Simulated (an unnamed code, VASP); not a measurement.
**InP: VASP beside the unnamed code**

```
In P
1.0
     4.20248    0.00000    0.00000
    -2.10124    3.63946    0.00000
     0.00000    0.00000   18.50805
In P
2 2
Direct
  0.33333 0.66667 0.27037
  0.33333 0.66667 0.51697
  0.66667 0.33333 0.24314
  0.66667 0.33333 0.48973
```

Alike in both runs: task single point; functional PBE; dispersion D3(BJ); k mesh 9 × 9 × 1; occupations gaussian, width 0.05 eV; no spin polarisation.

|  | VASP | unnamed code |
| --- | --- | --- |
| version | VASP 6.6.1 | unnamed code |
| potentials or method | VASP PAW PBE potentials, release 64 (In_d, P), cutoff 400 eV | scalar-relativistic, plane waves, PAW |
| valence electrons in the cell | 36 | 36 |

```csv
,VASP,unnamed code,unnamed code less VASP
gap on the k mesh at the Fermi level (eV),0.16,0.15,-0.014
least direct gap on the mesh (eV),0.39,0.39,-0.001
rms of the force components (eV/Å),0.019,0.019,+0.0009
```

Run times:

|  | VASP | unnamed code |
| --- | --- | --- |
| wall time | not given | 12 s |
| run on | 1 core | 1 thread |
| processor | Intel Xeon 6975P-C | Arm Neoverse N1 |
| launch command | `mpirun -np 1 vasp_std > vasp.out` | `dft run input.yaml --threads 1 --pin off --max-ram 3072MiB --backend cpu --events-out ev --progress --plain --runs-dir out` |

Each time is that of a single run on a shared host, so it is rough. A time includes anything else that the run computed. The unnamed code was a development build.
